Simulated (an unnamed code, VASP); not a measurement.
Two plane-wave programs on CaF2

```
CELL_PARAMETERS angstrom
0.00000 2.75551 2.75551
2.75551 0.00000 2.75551
2.75551 2.75551 0.00000
ATOMIC_POSITIONS crystal
Ca 0.00000 0.00000 0.00000
F 0.25000 0.25000 0.25000
F 0.75000 0.75000 0.75000
```

Alike in both runs: functional PBE; k mesh 8 × 8 × 8; occupations gaussian, width 0.02 eV; no spin polarisation.

The unnamed code relaxed the structure, and its values are those at the end. VASP's run is a single point on that final structure, the one shown.

|  | VASP | unnamed code |
| --- | --- | --- |
| version | VASP 6.6.1 | unnamed code |
| potentials or method | VASP PAW PBE potentials, release 64 (Ca_sv, F) | scalar-relativistic, plane waves, PAW |
| plane-wave cutoff (eV) | 600 | 420 |
| valence electrons in the cell | 24 | 24 |

```tsv
	VASP	unnamed code	unnamed code less VASP
gap on the k mesh at the Fermi level (eV)	7.12	7.14	+0.018
least direct gap on the mesh (eV)	7.37	7.39	+0.017
pressure (GPa)	0.2	0.0	-0.18
```

With one functional, cell and mesh, what is left measures potentials, basis and numerics.

Run times:

- unnamed code: 4.1 s of wall time on 2 threads of an AMD EPYC 7R13 (Zen 3), started by `dft run input.yaml --threads 2 --pin off --max-ram 22528MiB --backend cpu --events-out ev --progress --plain --runs-dir out`.

Each time is that of a single run on a host shared with other jobs, which can slow it. The unnamed code's time covers its whole relaxation, of 9 steps. The unnamed code was a development build. These times show the scale of the cost.
